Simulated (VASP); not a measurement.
# Sc2Mo (Fm-3m) in VASP: further runs

Sc2Mo is run at these levels: PBE; tasks: single point, relaxation of cell and atoms.

Program: VASP 6.6.1. These are calculated values, not measurements. Logs are shortened: lines on timing, memory, paths and dates and some standing lists are left out, and cuts for length are marked.

## Step 1: The cell of the first run

Symmetry: Fm-3m, No. 225, cubic system. Conventional cell: a = 6.485 Å, b = 6.485 Å, c = 6.485 Å, α = 90.00°, β = 90.00°, γ = 90.00°. Within 3.7 Å of Sc (site symmetry -43m) lie 4 Mo at 2.81 Å and 6 Sc at 3.24 Å. Within 3.7 Å of Mo (site symmetry m-3m) lie 8 Sc at 2.81 Å.

The cell was generated, and may not be a known phase.

## Step 2: Single point, PBE

The input, INCAR:

```
SYSTEM = Sc2Mo
PREC     = Accurate       ! precision mode
ENCUT    = 520            ! plane-wave cutoff, eV
EDIFF    = 1E-6           ! SCF threshold, eV
ISMEAR   = 0              ! smearing method
SIGMA    = 0.1            ! smearing width, eV
LREAL    = .False.        ! projectors in reciprocal space
LASPH    = .True.         ! aspherical terms in the spheres
NELM     = 60             ! most SCF steps
ALGO     = Normal         ! electronic algorithm
ISIF     = 2              ! what is computed and relaxed
LWAVE    = .False.        ! write WAVECAR
LCHARG   = .False.        ! write CHGCAR
GGA      = PE             ! functional
NBANDS   = 25             ! bands
```

The input, KPOINTS:

```
Automatic mesh
0
Gamma
  4 4 4
  0 0 0
```

The input, POSCAR:

```
Sc2Mo
1.0
    0.0000000000      3.2426781281      3.2426781281
    3.2426781281      0.0000000000      3.2426781281
    3.2426781281      3.2426781281      0.0000000000
Sc Mo
2 1
Direct
    0.2500000000      0.2500000000      0.2500000000
    0.7500000000      0.7500000000      0.7500000000
    0.5000000000      0.5000000000      0.5000000000
```

Potentials or basis: VASP PAW PBE potentials, release 64 (Sc_sv, Mo_sv).

Run with:

```bash
cat potpaw_PBE.64/Sc_sv/POTCAR potpaw_PBE.64/Mo_sv/POTCAR > POTCAR
mpirun -np 1 vasp_std > vasp.out
```

OUTCAR:

```text
SYSTEM = Sc2Mo
   PREC = Accurate
   ENCUT = 520
   EDIFF = 1E-6
   ISMEAR = 0
   LREAL = .False.
   LASPH = .True.
   NELM = 60
   ISIF = 2
   GGA = PE

 ion  position               nearest neighbor table
   1  0.250  0.250  0.250-   3 2.81   3 2.81   3 2.81   3 2.81   2 3.24   2 3.24   2 3.24   2 3.24
                             2 3.24   2 3.24
   2  0.750  0.750  0.750-   3 2.81   3 2.81   3 2.81   3 2.81   1 3.24   1 3.24   1 3.24   1 3.24
                             1 3.24   1 3.24
   3  0.500  0.500  0.500-   1 2.81   1 2.81   1 2.81   1 2.81   2 2.81   2 2.81   2 2.81   2 2.81

  LATTYP: Found a face centered cubic cell.
 ALAT       =     6.4853562562

  Lattice vectors:

 A1 = (   0.0000000000,   3.2426781281,   3.2426781281)
 A2 = (   3.2426781281,   0.0000000000,   3.2426781281)
 A3 = (   3.2426781281,   3.2426781281,   0.0000000000)

Analysis of symmetry for initial positions (statically):
=====================================================================
 Subroutine PRICEL returns:
 Original cell was already a primitive cell.

 Routine SETGRP: Setting up the symmetry group for a
 face centered cubic supercell.

 Subroutine GETGRP returns: Found 48 space group operations
 (whereof 48 operations were pure point group operations)
 out of a pool of 48 trial point group operations.

The static configuration has the point symmetry O_h .

Analysis of symmetry for dynamics (positions and initial velocities):
=====================================================================
 Subroutine PRICEL returns:
 Original cell was already a primitive cell.

 Routine SETGRP: Setting up the symmetry group for a
 face centered cubic supercell.

 Subroutine GETGRP returns: Found 48 space group operations
 (whereof 48 operations were pure point group operations)
 out of a pool of 48 trial point group operations.

The dynamic configuration has the point symmetry O_h .

 Subroutine INISYM returns: Found 48 space group operations
 (whereof 48 operations are pure point group operations),
 and found     1 'primitive' translations

----------------------------------------------------------------------------------------

                                     Primitive cell

  volume of cell :      68.1933

  direct lattice vectors                    reciprocal lattice vectors
     0.000000000  3.242678128  3.242678128    -0.154193534  0.154193534  0.154193534
     3.242678128  0.000000000  3.242678128     0.154193534 -0.154193534  0.154193534
     3.242678128  3.242678128  0.000000000     0.154193534  0.154193534 -0.154193534

  length of vectors
     4.585839387  4.585839387  4.585839387     0.267071035  0.267071035  0.267071035

  position of ions in fractional coordinates (direct lattice)
     0.250000000  0.250000000  0.250000000
     0.750000000  0.750000000  0.750000000
     0.500000000  0.500000000  0.500000000

  ion indices of the primitive-cell ions
   primitive index   ion index
                 1           1
                 2           2
                 3           3

----------------------------------------------------------------------------------------

 KPOINTS: Automatic mesh

Automatic generation of k-mesh.
 Grid dimensions read from file:
 generate k-points for:    4    4    4

 Generating k-lattice:

  Cartesian coordinates                     Fractional coordinates (reciprocal lattice)
    -0.038548383  0.038548383  0.038548383     0.250000000  0.000000000  0.000000000
     0.038548383 -0.038548383  0.038548383     0.000000000  0.250000000  0.000000000
     0.038548383  0.038548383 -0.038548383     0.000000000  0.000000000  0.250000000

  Length of vectors
     0.066767759  0.066767759  0.066767759

  Shift w.r.t. Gamma in fractional coordinates (k-lattice)
     0.000000000  0.000000000  0.000000000

 Subroutine IBZKPT returns following result:
 ===========================================

 Found      8 irreducible k-points:

 Following reciprocal coordinates:
            Coordinates               Weight
  0.000000  0.000000  0.000000      1.000000
  0.250000  0.000000  0.000000      8.000000
  0.500000  0.000000  0.000000      4.000000
  0.250000  0.250000  0.000000      6.000000
  0.500000  0.250000  0.000000     24.000000
 -0.250000  0.250000  0.000000     12.000000
  0.500000  0.500000  0.000000      3.000000
 -0.250000  0.500000  0.250000      6.000000
   k-points           NKPTS =      8   k-points in BZ     NKDIM =      8   number of bands    NBANDS=     25
   number of dos      NEDOS =    301   number of ions     NIONS =      3
   total plane-waves  NPLWV =  46656
   dimension x,y,z NGX =    36 NGY =   36 NGZ =   36
   dimension x,y,z NGXF=    72 NGYF=   72 NGZF=   72
   ions per type =               2   1
   NGX,Y,Z   is equivalent  to a cutoff of  13.05, 13.05, 13.05 a.u.
   NGXF,Y,Z  is equivalent  to a cutoff of  26.10, 26.10, 26.10 a.u.
 SYSTEM =  Sc2Mo
   PREC   = accura    normal or accurate (medium, high low for compatibility)
   ISTART =      0    job   : 0-new  1-cont  2-samecut
   ICHARG =      2    charge: 1-file 2-atom 10-const
   ISPIN  =      1    spin polarized calculation?
   LNONCOLLINEAR =      F non collinear calculations
   LSORBIT =      F    spin-orbit coupling
   LASPH  =      T    aspherical Exc in radial PAW
   ENCUT  =  520.0 eV  38.22 Ry    6.18 a.u.   8.53  8.53  8.53*2*pi/ulx,y,z
   NELM   =     60;   NELMIN=  2; NELMDL= -5     # of ELM steps
   EDIFF  = 0.1E-05   stopping-criterion for ELM
   LREAL  =      F    real-space projection
   EDIFFG = 0.1E-04   stopping-criterion for IOM
   NSW    =      0    number of steps for IOM
   IBRION =     -1    ionic relax: 0-MD 1-quasi-New 2-CG
   NFREE  =      0    steps in history (QN), initial steepest desc. (CG)
   ISIF   =      2    stress and relaxation
   ISYM   =      2    0-nonsym 1-usesym 2-fastsym
   POTIM  = 0.5000    time-step for ionic-motion
   TEBEG  =    0.0;   TEEND  =   0.0 temperature during run
   PSTRESS=    0.0 pullay stress
   NELECT =      36.0000    total number of electrons
   NUPDOWN=      -1.0000    fix difference up-down
   EMIN   =  10.00;   EMAX   =-10.00  energy-range for DOS
   EFERMI =   0.00;   METHOD = LEGACY
   ISMEAR =     0;   SIGMA  =   0.10  broadening in eV -4-tet -1-fermi 0-gaus
   EFERMI_NEDOS =   21; number of points for ismear=-14 and -15
   IALGO  =     38    algorithm
   IMIX   =      4    mixing-type and parameters
     AMIX     =   0.40;   BMIX     =  1.00
     AMIX_MAG =   1.60;   BMIX_MAG =  1.00
  volume/ion in A,a.u.               =      22.73       153.40
  Fermi-wavevector in a.u.,A,eV,Ry     =   1.323108  2.500311 23.818545  1.750614
  Thomas-Fermi vector in A             =   2.452740
   LORBIT       =      0    0 simple, 1 ext, 2 COOP (PROOUT), +10 PAW based schemes
   GGA     = PE    functional components
   LHFCALC =     F    Hartree Fock is set to
   AEXX    =    0.0000 exact exchange contribution
   IVDW    =     0    specifies the selected vdW correction
   LEPSILON=     F    determine dielectric tensor
   LRPA    =     F    only Hartree local field effects (RPA)
 non-spin polarized calculation
 Gauss-broadening in eV      SIGMA  =   0.10
  energy-cutoff  :      520.00
  volume of cell :       68.19
 maximum number of plane-waves:      1856
 NGX is ok and might be reduce to    36

 number of electron      35.9999996 magnetization

 Free energy of the ion-electron system (eV)
  ---------------------------------------------------
  ext. energy  EPLUGINS =         0.00000000
  ---------------------------------------------------
  free energy    TOTEN  =       -21.51709960 eV

  energy without entropy =      -21.49703052  energy(sigma->0) =      -21.50706506

 E-fermi :   4.7267     XC(G=0): -10.3684

 val. band max:        4.6287825522   @ k =   0.5000   0.2500   0.0000
 cond. band min:       4.7653305678   @ k =   0.2500   0.0000   0.0000
 fundamental gap:      0.1365480155
 Fermi energy:         4.7267495500

 k-point     1 :       0.0000    0.0000    0.0000
  band No.  band energies     occupation
      1     -54.5672      2.00000
      2     -44.0056      2.00000
      3     -43.9408      2.00000
      4     -28.7674      2.00000
      5     -28.7674      2.00000
      6     -28.7674      2.00000
[... 17 lines left out ...]
     24       8.9342      0.00000
     25       8.9342      0.00000

 k-point     2 :       0.2500    0.0000    0.0000
  band No.  band energies     occupation
      1     -54.5668      2.00000
      2     -43.9970      2.00000
      3     -43.9507      2.00000
      4     -28.7700      2.00000
      5     -28.7700      2.00000
      6     -28.7666      2.00000
[... 17 lines left out ...]
     24       8.0380      0.00000
     25       8.5428      0.00000

 k-point     3 :       0.5000    0.0000    0.0000
  band No.  band energies     occupation
      1     -54.5664      2.00000
      2     -43.9754      2.00000
      3     -43.9736      2.00000
      4     -28.7726      2.00000
      5     -28.7726      2.00000
      6     -28.7657      2.00000
[... 17 lines left out ...]
     24       7.3083      0.00000
     25       8.4991      0.00000

 k-point     4 :       0.2500    0.2500    0.0000
  band No.  band energies     occupation
      1     -54.5666      2.00000
      2     -43.9962      2.00000
      3     -43.9519      2.00000
      4     -28.7733      2.00000
      5     -28.7733      2.00000
      6     -28.7616      2.00000
[... 17 lines left out ...]
     24       8.0565      0.00000
     25       8.2115      0.00000

 k-point     5 :       0.5000    0.2500    0.0000
  band No.  band energies     occupation
      1     -54.5662      2.00000
      2     -43.9829      2.00000
      3     -43.9666      2.00000
      4     -28.7759      2.00000
      5     -28.7738      2.00000
      6     -28.7627      2.00000
[... 17 lines left out ...]
     24       7.8742      0.00000
     25       8.0796      0.00000

 k-point     6 :      -0.2500    0.2500    0.0000
  band No.  band energies     occupation
      1     -54.5664      2.00000
      2     -43.9856      2.00000
      3     -43.9634      2.00000
      4     -28.7726      2.00000
      5     -28.7702      2.00000
      6     -28.7681      2.00000
[... 17 lines left out ...]
     24       7.8726      0.00000
     25       8.0312      0.00000

 k-point     7 :       0.5000    0.5000    0.0000
  band No.  band energies     occupation
      1     -54.5661      2.00000
      2     -43.9868      2.00000
      3     -43.9629      2.00000
      4     -28.7792      2.00000
      5     -28.7792      2.00000
      6     -28.7557      2.00000
[... 17 lines left out ...]
     24       7.5374      0.00000
     25       8.3555      0.00000

 k-point     8 :      -0.2500    0.5000    0.2500
  band No.  band energies     occupation
      1     -54.5661      2.00000
      2     -43.9749      2.00000
      3     -43.9749      2.00000
      4     -28.7793      2.00000
      5     -28.7673      2.00000
      6     -28.7673      2.00000
[... 17 lines left out ...]
     24       7.9445      0.00000
     25       8.0931      0.00000

------------------------ aborting loop because EDIFF is reached ----------------------------------------

  FORCE on cell =-STRESS in cart. coord.  units (eV):
  Direction    XX          YY          ZZ          XY          YZ          ZX
  --------------------------------------------------------------------------------------
  -------------------------------------------------------------------------------------
  Total        0.0601709      0.0601709      0.0601709     -0.0000000      0.0000000     -0.0000000
  in kB        1.4136953      1.4136953      1.4136953     -0.0000000      0.0000000     -0.0000000
  external PRESSURE =       1.4136953 kB  Pullay stress =       0.0000000 kB

 VOLUME and BASIS-vectors are now :
 -----------------------------------------------------------------------------
  energy-cutoff  :      520.00
  volume of cell :       68.19
      direct lattice vectors                 reciprocal lattice vectors
     0.000000000  3.242678128  3.242678128    -0.154193534  0.154193534  0.154193534
     3.242678128  0.000000000  3.242678128     0.154193534 -0.154193534  0.154193534
     3.242678128  3.242678128  0.000000000     0.154193534  0.154193534 -0.154193534

 POSITION                                       TOTAL-FORCE (eV/Angst)
 -----------------------------------------------------------------------------------
      1.62134      1.62134      1.62134         0.000000      0.000000      0.000000
      4.86402      4.86402      4.86402        -0.000000     -0.000000     -0.000000
      3.24268      3.24268      3.24268        -0.000000     -0.000000     -0.000000
 -----------------------------------------------------------------------------------
    total drift:                                0.000000      0.000000      0.000000

  FREE ENERGIE OF THE ION-ELECTRON SYSTEM (eV)
  ---------------------------------------------------
  free  energy   TOTEN  =       -21.5170996039 eV

  energy  without entropy=      -21.4970305155  energy(sigma->0) =      -21.50706506
```

Run time: 22 s. Hardware: 1 thread of Intel Xeon 8481C, shared host; peak memory 0.2 GiB.

Results:

```yaml
Free_energy: -21.5171 eV
Pressure: 0.1 GPa
Band_gap_on_the_k_mesh: zero (bands 18 and 19 overlap by 0.43 eV)
```

Caveat: the k points lie up to 0.42 Å⁻¹ apart.

## Step 3: Relaxation of cell and atoms, PBE

This run uses another cell than the first one, of 38.04 Å³/atom.

The input, INCAR:

```
PREC = Accurate ; ENCUT = 600
EDIFF = 1E-6 ; ISMEAR = 0
SIGMA = 0.1 ; LREAL = False
LASPH = True ; NELM = 100
ALGO = Normal ; ISIF = 3
LWAVE = False ; LCHARG = False
GGA = PE ; IBRION = 2
NSW = 90 ; EDIFFG = -0.04
```

The input, KPOINTS:

```
Automatic mesh
0
Gamma
  4 4 4
```

The input, POSCAR:

```
Sc2Mo
1.0
    0.0000000000      3.8498018500      3.8498018500
    3.8498018500      0.0000000000      3.8498018500
    3.8498018500      3.8498018500      0.0000000000
Sc Mo
2 1
Direct
    0.2500000000      0.2500000000      0.2500000000
    0.7500000000      0.7500000000      0.7500000000
    0.5000000000      0.5000000000      0.5000000000
```

Potentials or basis: VASP PAW PBE potentials, release 64 (Sc_sv, Mo_sv).

Run with:

```bash
cat potpaw_PBE.64/Sc_sv/POTCAR potpaw_PBE.64/Mo_sv/POTCAR > POTCAR
mpirun -np 1 vasp_std > vasp.out
```

It took 88 s on 1 thread of AMD EPYC 7R13 (Zen 3), shared host; peak memory 0.3 GiB.

The run converged. Its results:

```
Free energy                           : -21.5228 eV
Relaxed volume                        : 22.82 Å³/atom
Relaxed cell                          : a = 4.592 Å, b = 4.592 Å, c = 4.592 Å, α = 60.00°, β = 60.00°, γ = 60.00°
Space group after relaxing (to 0.1 Å) : Fm-3m (No. 225)
Energy gained by relaxing             : 945.2 meV/atom
Ionic steps                           : 3
Pressure after relaxing               : -0.1 GPa
Band gap on the k mesh                : zero (bands 18 and 19 overlap by 0.43 eV)
```

The path:
```tsv
step	energy change (eV)	largest force (eV/Å)	pressure (GPa)	volume (Å³)
1	0.0000	0.0000	-13.51	114.12
2	-2.8348	0.0000	-0.48	68.93
3	-2.8356	0.0000	-0.06	68.46
```

Final structure:
```xyz
3
Lattice="0.0000 3.2469 3.2469 3.2469 0.0000 3.2469 3.2469 3.2469 0.0000" Properties=species:S:1:pos:R:3 pbc="T T T"
Sc    1.6234    1.6234    1.6234
Sc    4.8703    4.8703    4.8703
Mo    3.2469    3.2469    3.2469
```

Levels at points of the mesh, in eV from the Fermi level:
```csv
k point,band 15,band 16,band 17,band 18,band 19,band 20,band 21,band 22
"(0.00, 0.00, 0.00)",-1.30,-0.25,-0.25,-0.25,0.49,0.49,0.49,3.67
"(0.50, 0.00, 0.00)",-0.82,-0.82,-0.40,-0.33,-0.33,1.33,1.33,2.57
"(0.50, 0.50, 0.00)",-1.33,-1.02,-0.24,-0.24,0.82,0.91,2.57,2.57
```

Caveat: the volume moved by over 15 % at a fixed basis, so the end points are rough.

The gap in the log of VASP goes by the Fermi energy; the results here count the filled bands.